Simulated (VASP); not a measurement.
# Au (P6_3/mmc) in VASP: a series of runs, part 2 of 2

VASP 6.6.1. The steps go on from the part before.

## (4) Electric field gradients, PBEsol (equal xx and yy strain of +1 %)

File INCAR:

```
SYSTEM = Au
PREC = Accurate
ENCUT = 400
EDIFF = 1E-8
ISMEAR = -1
SIGMA = 0.03
LREAL = .FALSE.
LASPH = .TRUE.
NELM = 120
ALGO = Normal
ISIF = 2
LWAVE = .FALSE.
LCHARG = .FALSE.
GGA = PS
LEFG = .TRUE.
NBANDS = 18
GGA_COMPAT = .FALSE.
```

File KPOINTS:

```
Automatic mesh
0
G
  14 14 8
  0 0 0
```

File POSCAR:

```
Au
1.0
    2.9289983945      0.0000000000      0.0000000000
   -1.4644991973      2.5365870173      0.0000000000
    0.0000000000      0.0000000000      4.8800000000
Au
2
Direct
    0.3333333333      0.6666666667      0.7500000000
    0.6666666667      0.3333333333      0.2500000000
```

Potentials or basis: VASP PAW PBE potentials, release 64 (Au).

Run with:

```console
> cat potpaw_PBE.64/Au/POTCAR > POTCAR
> mpirun -np 1 vasp_std > vasp.out
```

OUTCAR:

```text
SYSTEM = Au
   PREC = Accurate
   ENCUT = 400
   EDIFF = 1E-8
   ISMEAR = -1
   LREAL = .FALSE.
   LASPH = .TRUE.
   NELM = 120
   ISIF = 2
   GGA = PS

 ion  position               nearest neighbor table
   1  0.333  0.667  0.750-   2 2.97   2 2.97   2 2.97   2 2.97   2 2.97   2 2.97
   2  0.667  0.333  0.250-   1 2.97   1 2.97   1 2.97   1 2.97   1 2.97   1 2.97

  LATTYP: Found a hexagonal cell.
 ALAT       =     2.9289983945
 C/A-ratio  =     1.6660985575

  Lattice vectors:

 A1 = (   2.9289983945,   0.0000000000,   0.0000000000)
 A2 = (  -1.4644991973,   2.5365870173,   0.0000000000)
 A3 = (   0.0000000000,   0.0000000000,   4.8800000000)

Analysis of symmetry for initial positions (statically):
=====================================================================
 Subroutine PRICEL returns:
 Original cell was already a primitive cell.

 Routine SETGRP: Setting up the symmetry group for a
 hexagonal supercell.

 Subroutine GETGRP returns: Found 24 space group operations
 (whereof 12 operations were pure point group operations)
 out of a pool of 24 trial point group operations.

The static configuration has the point symmetry D_3d.
 The point group associated with its full space group is D_6h.

Analysis of symmetry for dynamics (positions and initial velocities):
=====================================================================
 Subroutine PRICEL returns:
 Original cell was already a primitive cell.

 Routine SETGRP: Setting up the symmetry group for a
 hexagonal supercell.

 Subroutine GETGRP returns: Found 24 space group operations
 (whereof 12 operations were pure point group operations)
[... 160 lines left out ...]
      1      -1.0022      2.00000
      2       1.4328      2.00000
      3       3.8022      2.00000
      4       4.0252      2.00000
      5       4.0252      2.00000
      6       4.3143      2.00000
[... 481 lines left out ...]
      5       3.8427      2.00000
      6       3.9713      2.00000
[... 10 lines left out ...]
     17      18.9212      0.00000
     18      19.1763      0.00000

 [... further k-points ...]

------------------------ aborting loop because EDIFF is reached ----------------------------------------

  FORCE on cell =-STRESS in cart. coord.  units (eV):
  Direction    XX          YY          ZZ          XY          YZ          ZX
  --------------------------------------------------------------------------------------
  -------------------------------------------------------------------------------------
  Total       -2.0574604     -2.0574604     -2.0266165      0.0000000     -0.0000000      0.0000000
  in kB      -90.9187274    -90.9187274    -89.5557414      0.0000000     -0.0000000      0.0000000
  external PRESSURE =     -90.4643987 kB  Pullay stress =       0.0000000 kB

 VOLUME and BASIS-vectors are now :
 -----------------------------------------------------------------------------
  energy-cutoff  :      400.00
  volume of cell :       36.26
      direct lattice vectors                 reciprocal lattice vectors
     2.928998395  0.000000000  0.000000000     0.341413639  0.197115256  0.000000000
    -1.464499197  2.536587017  0.000000000     0.000000000  0.394230513  0.000000000
     0.000000000  0.000000000  4.880000000     0.000000000  0.000000000  0.204918033

 POSITION                                       TOTAL-FORCE (eV/Angst)
 -----------------------------------------------------------------------------------
     -0.00000      1.69106      3.66000        -0.000000      0.000000      0.000000
      1.46450      0.84553      1.22000         0.000000     -0.000000      0.000000
 -----------------------------------------------------------------------------------
    total drift:                               -0.000000      0.000000     -0.000000

  FREE ENERGIE OF THE ION-ELECTRON SYSTEM (eV)
  ---------------------------------------------------
  free  energy   TOTEN  =        -7.7572629915 eV

  energy  without entropy=       -7.7539187441  energy(sigma->0) =       -7.75559087

 Electric field gradients (V/A^2)
---------------------------------------------------------------------
 ion       V_xx      V_yy      V_zz      V_xy      V_xz      V_yz
---------------------------------------------------------------------
   1      -8.032    -8.032    16.064     0.000     0.000    -0.000
   2      -8.032    -8.032    16.064     0.000    -0.000     0.000
---------------------------------------------------------------------

 Electric field gradients after diagonalization (V/A^2)
 (convention: |V_zz| > |V_xx| > |V_yy|)
----------------------------------------------------------------------
 ion       V_xx      V_yy      V_zz     asymmetry (V_yy - V_xx)/ V_zz
----------------------------------------------------------------------
   1      -8.032    -8.032    16.064       0.000
   2      -8.032    -8.032    16.064       0.000
----------------------------------------------------------------------

           NMR quadrupolar parameters

 Cq : quadrupolar parameter    Cq=e*Q*V_zz/h
 eta: asymmetry parameters     (V_yy - V_xx)/ V_zz
 Q  : nuclear electric quadrupole moment in mb (millibarn)
----------------------------------------------------------------------
 ion       Cq(MHz)       eta       Q (mb)
----------------------------------------------------------------------
   1       0.039       0.000       1.000
   2       0.039       0.000       1.000
----------------------------------------------------------------------
```

stdout:

```text
POSCAR found type information on POSCAR Au
 POSCAR found :  1 types and       2 ions
 scaLAPACK will be used
 -----------------------------------------------------------------------------
|                                                                             |
|                                                                             |
|     You enforced a specific xc type in the INCAR file but a different       |
|     I HOPE YOU KNOW WHAT YOU ARE DOING!                                     |
|                                                                             |
 -----------------------------------------------------------------------------

 LDA part: xc-table for (Slater+PW92), standard interpolation
 POSCAR, INCAR and KPOINTS ok, starting setup
 FFT: planning ... GRIDC
 FFT: planning ... GRID_SOFT
 FFT: planning ... GRID
 WAVECAR not read
 entering main loop
ion   1

ion   2
```

It took 23 s on 1 thread of Intel Xeon 8481C, shared host; peak memory 0.17 GiB.

What came out:

```yaml
Free_energy: -7.7573 eV
Pressure: -9.0 GPa
Band_gap_on_the_k_mesh: zero (bands 11 and 12 overlap by 6.16 eV)
Largest_electric_field_gradient_by_atom: Au +16.1 V/Å²
```

Electric field gradients, principal values (V/Å²):
| atom | least | middle | greatest (by size) |
| --- | --- | --- | --- |
| 1 Au | -8.032 | -8.032 | 16.064 |
| 2 Au | -8.032 | -8.032 | 16.064 |

Caveat: the cell differs from its parent crystal (equal xx and yy strain of +1 %); the cell stands under tension; without QUAD_EFG the Cq values of the log hold for a quadrupole moment of 1 mb, not for the nuclei; the PAW data sets were made with another functional, which shifts forces and pressure a little; spin-orbit coupling is left out, which moves the levels of the heavy elements.

## (5) Electric field gradients, PBEsol (equal xx and yy strain of +3 %)

File INCAR:

```
SYSTEM = Au
PREC = Accurate
ENCUT = 400
EDIFF = 1E-8
ISMEAR = -1
SIGMA = 0.03
LREAL = .False.
LASPH = .True.
NELM = 120
ALGO = Normal
ISIF = 2
LWAVE = .False.
LCHARG = .False.
GGA = PS
LEFG = .True.
NBANDS = 18
GGA_COMPAT = .False.
```

File KPOINTS:

```
Automatic mesh
0
Gamma
  14 14 8
  0 0 0
```

File POSCAR:

```
Au
1.0
    2.9869983627      0.0000000000      0.0000000000
   -1.4934991814      2.5868164632      0.0000000000
    0.0000000000      0.0000000000      4.8800000000
Au
2
Direct
    0.3333333333      0.6666666667      0.7500000000
    0.6666666667      0.3333333333      0.2500000000
```

Potentials or basis: VASP PAW PBE potentials, release 64 (Au).

Run with:

```console
> cat potpaw_PBE.64/Au/POTCAR > POTCAR
> mpirun -np 1 vasp_std > vasp.out
```

OUTCAR:

```text
SYSTEM = Au
   PREC = Accurate
   ENCUT = 400
   EDIFF = 1E-8
   ISMEAR = -1
   LREAL = .False.
   LASPH = .True.
   NELM = 120
   ISIF = 2
   GGA = PS

 ion  position               nearest neighbor table
   1  0.333  0.667  0.750-   2 2.99   2 2.99   2 2.99   2 2.99   2 2.99   2 2.99
   2  0.667  0.333  0.250-   1 2.99   1 2.99   1 2.99   1 2.99   1 2.99   1 2.99

  LATTYP: Found a hexagonal cell.
 ALAT       =     2.9869983627
 C/A-ratio  =     1.6337471292

  Lattice vectors:

 A1 = (   2.9869983627,   0.0000000000,   0.0000000000)
 A2 = (  -1.4934991814,   2.5868164632,   0.0000000000)
[... 719 lines left out ...]
  free  energy   TOTEN  =        -7.6556826175 eV

  energy  without entropy=       -7.6528988583  energy(sigma->0) =       -7.65429074

 Electric field gradients (V/A^2)
---------------------------------------------------------------------
 ion       V_xx      V_yy      V_zz      V_xy      V_xz      V_yz
---------------------------------------------------------------------
   1      -3.183    -3.182     6.365     0.001     0.000    -0.000
   2      -3.183    -3.182     6.365     0.001    -0.000     0.000
---------------------------------------------------------------------

 Electric field gradients after diagonalization (V/A^2)
 (convention: |V_zz| > |V_xx| > |V_yy|)
----------------------------------------------------------------------
 ion       V_xx      V_yy      V_zz     asymmetry (V_yy - V_xx)/ V_zz
----------------------------------------------------------------------
   1      -3.184    -3.181     6.365       0.000
   2      -3.184    -3.181     6.365       0.000
----------------------------------------------------------------------

           NMR quadrupolar parameters

 Cq : quadrupolar parameter    Cq=e*Q*V_zz/h
 eta: asymmetry parameters     (V_yy - V_xx)/ V_zz
 Q  : nuclear electric quadrupole moment in mb (millibarn)
----------------------------------------------------------------------
 ion       Cq(MHz)       eta       Q (mb)
----------------------------------------------------------------------
   1       0.015       0.000       1.000
   2       0.015       0.000       1.000
----------------------------------------------------------------------
```

Wall time 37 s (1 thread of Intel Xeon 8481C, shared host); peak memory 0.17 GiB.

Results:

```yaml
Free_energy: -7.6557 eV
Pressure: -13.0 GPa
Band_gap_on_the_k_mesh: zero (bands 11 and 12 overlap by 5.88 eV)
Largest_electric_field_gradient_by_atom: Au +6.4 V/Å²
```

Stress tensor (GPa, compression positive):
```
-13.26   0.00   0.00
  0.00 -13.26   0.00
  0.00   0.00 -12.49
```

Levels at points of the mesh, in eV from the Fermi level:
```csv
k point,band 8,band 9,band 10,band 11,band 12,band 13,band 14,band 15
"(0.00, 0.00, 0.00)",-3.25,-3.25,-1.98,-1.98,-0.48,2.60,14.49,16.14
"(0.50, 0.00, 0.00)",-1.80,-1.73,-1.62,0.34,1.27,5.72,6.84,7.12
"(0.00, 0.00, 0.50)",-4.04,-2.38,-2.38,-2.38,-2.38,10.60,10.60,14.74
"(0.50, 0.00, 0.50)",-2.13,-1.69,-1.69,0.67,0.67,3.45,3.45,12.87
```

Electric field gradients, principal values (V/Å²):
| atom | least | middle | greatest (by size) |
| --- | --- | --- | --- |
| 1 Au | -3.181 | -3.184 | 6.365 |
| 2 Au | -3.181 | -3.184 | 6.365 |

Caveat: the cell differs from its parent crystal (equal xx and yy strain of +3 %); the cell stands under tension; without QUAD_EFG the Cq values of the log hold for a quadrupole moment of 1 mb, not for the nuclei; the PAW data sets were made with another functional, which shifts forces and pressure a little; spin-orbit coupling is left out, which moves the levels of the heavy elements.

## (6) Electric field gradients, PBEsol (zz strain of -3 %)

File INCAR:

```
ALGO = Normal
EDIFF = 1E-8
ENCUT = 400
GGA = PS
GGA_COMPAT = False
ISIF = 2
ISMEAR = -1
LASPH = True
LCHARG = False
LEFG = True
LREAL = False
LWAVE = False
NBANDS = 18
NELM = 120
PREC = Accurate
SIGMA = 0.03
```

File KPOINTS:

```
k-points
0
Gamma
  14 14 8
```

File POSCAR:

```
Au
1.0
    2.8999984104      0.0000000000      0.0000000000
   -1.4499992052      2.5114722944      0.0000000000
    0.0000000000      0.0000000000      4.7336000000
Au
2
Direct
    0.3333333333      0.6666666667      0.7500000000
    0.6666666667      0.3333333333      0.2500000000
```

Potentials or basis: VASP PAW PBE potentials, release 64 (Au).

Run with:

```console
> cat potpaw_PBE.64/Au/POTCAR > POTCAR
> mpirun -np 1 vasp_std > vasp.out
```

OUTCAR:

```text
EDIFF = 1E-8
   ENCUT = 400
   GGA = PS
   ISIF = 2
   ISMEAR = -1
   LASPH = True
   LREAL = False
   NELM = 120
   PREC = Accurate

 ion  position               nearest neighbor table
   1  0.333  0.667  0.750-   2 2.90   2 2.90   2 2.90   2 2.90   2 2.90   2 2.90
   2  0.667  0.333  0.250-   1 2.90   1 2.90   1 2.90   1 2.90   1 2.90   1 2.90

  LATTYP: Found a hexagonal cell.
 ALAT       =     2.8999984104
 C/A-ratio  =     1.6322767568

  Lattice vectors:

 A1 = (   2.8999984104,   0.0000000000,   0.0000000000)
[... 719 lines left out ...]
  ---------------------------------------------------
  free  energy   TOTEN  =        -7.8177408493 eV

  energy  without entropy=       -7.8142850237  energy(sigma->0) =       -7.81601294

 Electric field gradients (V/A^2)
---------------------------------------------------------------------
 ion       V_xx      V_yy      V_zz      V_xy      V_xz      V_yz
---------------------------------------------------------------------
   1       1.634     1.633    -3.267    -0.000     0.000    -0.000
   2       1.634     1.633    -3.267    -0.000    -0.000     0.000
---------------------------------------------------------------------

 Electric field gradients after diagonalization (V/A^2)
 (convention: |V_zz| > |V_xx| > |V_yy|)
----------------------------------------------------------------------
 ion       V_xx      V_yy      V_zz     asymmetry (V_yy - V_xx)/ V_zz
----------------------------------------------------------------------
   1       1.634     1.633    -3.267       0.000
   2       1.634     1.633    -3.267       0.000
----------------------------------------------------------------------

           NMR quadrupolar parameters

 Cq : quadrupolar parameter    Cq=e*Q*V_zz/h
 eta: asymmetry parameters     (V_yy - V_xx)/ V_zz
 Q  : nuclear electric quadrupole moment in mb (millibarn)
----------------------------------------------------------------------
 ion       Cq(MHz)       eta       Q (mb)
----------------------------------------------------------------------
   1      -0.008       0.000       1.000
   2      -0.008       0.000       1.000
----------------------------------------------------------------------
```

stdout:

```text
POSCAR found type information on POSCAR Au
 POSCAR found :  1 types and       2 ions
 scaLAPACK will be used
 -----------------------------------------------------------------------------
|                                                                             |
|                                                                             |
|     You enforced a specific xc type in the INCAR file but a different       |
|     I HOPE YOU KNOW WHAT YOU ARE DOING!                                     |
|                                                                             |
 -----------------------------------------------------------------------------

 LDA part: xc-table for (Slater+PW92), standard interpolation
 POSCAR, INCAR and KPOINTS ok, starting setup
 FFT: planning ... GRIDC
 FFT: planning ... GRID_SOFT
 FFT: planning ... GRID
 WAVECAR not read
 entering main loop
ion   1

ion   2
```

Run time: 38 s. Hardware: 1 thread of Intel Xeon 8481C, shared host; peak memory 0.16 GiB.

Results:

```yaml
Free_energy: -7.8177 eV
Pressure: -2.2 GPa
Band_gap_on_the_k_mesh: zero (bands 11 and 12 overlap by 6.37 eV)
Largest_electric_field_gradient_by_atom: Au -3.3 V/Å²
```

Levels at points of the mesh, in eV from the Fermi level:
```tsv
k point	band 8	band 9	band 10	band 11	band 12	band 13	band 14	band 15
(0.00, 0.00, 0.00)	-3.55	-3.55	-2.06	-2.06	-0.86	3.07	14.50	16.26
(0.50, 0.00, 0.00)	-1.85	-1.75	-1.64	0.36	1.49	5.97	7.47	7.50
(0.00, 0.00, 0.50)	-4.48	-2.52	-2.52	-2.52	-2.52	11.25	11.25	14.79
(0.50, 0.00, 0.50)	-2.29	-1.72	-1.72	0.50	0.50	3.92	3.92	13.47
```

Electric field gradients, principal values (V/Å²):
```
atom  least  middle  greatest (by size)
1 Au  1.633   1.634              -3.267
2 Au  1.633   1.634              -3.267
```

Caveat: the cell differs from its parent crystal (zz strain of -3 %); without QUAD_EFG the Cq values of the log hold for a quadrupole moment of 1 mb, not for the nuclei; the PAW data sets were made with another functional, which shifts forces and pressure a little; spin-orbit coupling is left out, which moves the levels of the heavy elements.

## (7) Summary

```csv
cell,gap on the mesh (eV),pressure (GPa)
"a = 2.900, b = 2.900, c = 4.782 Å, angles 90.0, 90.0, 120.0°, 2 atoms",none,-3.8
"a = 2.900, b = 2.900, c = 4.831 Å, angles 90.0, 90.0, 120.0°, 2 atoms",none,-5.3
"a = 2.929, b = 2.929, c = 4.880 Å, angles 90.0, 90.0, 120.0°, 2 atoms",none,-9.0
"a = 2.987, b = 2.987, c = 4.880 Å, angles 90.0, 90.0, 120.0°, 2 atoms",none,-13.0
"a = 2.900, b = 2.900, c = 4.734 Å, angles 90.0, 90.0, 120.0°, 2 atoms",none,-2.2
```

Alike in all rows: task electric field gradients; level PBEsol; potentials or basis VASP PAW PBE potentials, release 64 (Au); no spin polarisation; k mesh 14 × 14 × 8; cutoff (eV) 400; smearing fermi-dirac 0.03 eV.

Caveats: the PAW data sets were made with another functional, which shifts forces and pressure a little; spin-orbit coupling is left out, which moves the levels of the heavy elements; the cell stands under tension (at least some runs).

Total energies depend on the potentials used, so only differences within one code and one set of settings carry meaning.
